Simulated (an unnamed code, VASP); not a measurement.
# Two plane-wave programs on BaTe

The input INCAR:

```
ALGO     = Normal         # electronic algorithm
EDIFF    = 1E-7           # SCF threshold, eV
ENCUT    = 520            # plane-wave cutoff, eV
GGA      = PS             # functional
ISIF     = 2              # what is computed and relaxed
ISMEAR   = 0              # smearing method
LASPH    = True           # aspherical terms in the spheres
LCHARG   = True           # write CHGCAR
LELF     = True           # ELF
LREAL    = False          # projectors in reciprocal space
LVHAR    = True         
LWAVE    = False          # write WAVECAR
NBANDS   = 15             # bands
NELM     = 80             # most SCF steps
PREC     = Accurate       # precision mode
SIGMA    = 0.05           # smearing width, eV
```

Contents of KPOINTS:

```
k-points
0
Gamma
  6 6 6
```

The input POSCAR:

```
BaTe
1.0
    4.2624660000      0.0000000000      0.0000000000
    0.0000000000      4.2624660000      0.0000000000
    0.0000000000      0.0000000000      4.2624660000
Ba Te
1 1
Direct
    0.0000000000      0.0000000000      0.0000000000
    0.4949206316      0.4949206316      0.4949206316
```

Input for the unnamed code:

```yaml
crystal:
  lattice:
    - [4.262466, 0.0, 0.0]
    - [0.0, 4.262466, 0.0]
    - [0.0, 0.0, 4.262466]
  atoms:
    - { symbol: Ba, position: [0.0, 0.0, 0.0] }
    - { symbol: Te, position: [0.4949206316, 0.4949206316, 0.4949206316] }
basis:
  ecutwfc: 420
kpoints:
  mp_grid: { grid: [6, 6, 6] }
hamiltonian:
  xc: pbesol
scf:
  occupations: { method: gaussian, width: 0.05 }
output:
  forces: true
  stress: true
  eigenvalues: true
```

Change from the starting cell: all Te atoms moved +0.037 Å, as atom 2 towards its neighbour atom 1 (Ba) at 3.691 Å.

Alike in both runs: task single point; functional PBEsol; k mesh 6 × 6 × 6; occupations gaussian, width 0.05 eV; no spin polarisation.

|  | VASP | unnamed code |
| --- | --- | --- |
| version | VASP 6.6.1 | unnamed code |
| potentials or method | VASP PAW PBE potentials, release 64 (Ba_sv, Te) | scalar-relativistic, plane waves, PAW |
| plane-wave cutoff (eV) | 520 | 420 |
| valence electrons in the cell | 16 | 26 |

The unnamed code gave:

| Item | Value |
| --- | --- |
| gap on the k mesh at the Fermi level (eV) | 0.81 |
| least direct gap on the mesh (eV) | 0.99 |
| pressure (GPa) | -2.2 |
| rms of the force components (eV/Å) | 0.015 |

Estimate VASP's values.

gap on the k mesh at the Fermi level (eV): 0.71; least direct gap on the mesh (eV): 0.89; pressure (GPa): -1.7; rms of the force components (eV/Å): 0.016.

VASP's potentials were made for PBE, not for PBEsol. Atom by atom the forces differ by 0.001 eV/Å (rms over components). VASP's potentials hold 16 valence electrons a cell and the unnamed code's 26, so a difference there can come from the potentials and not from the codes.

Neither program's run includes spin-orbit coupling.
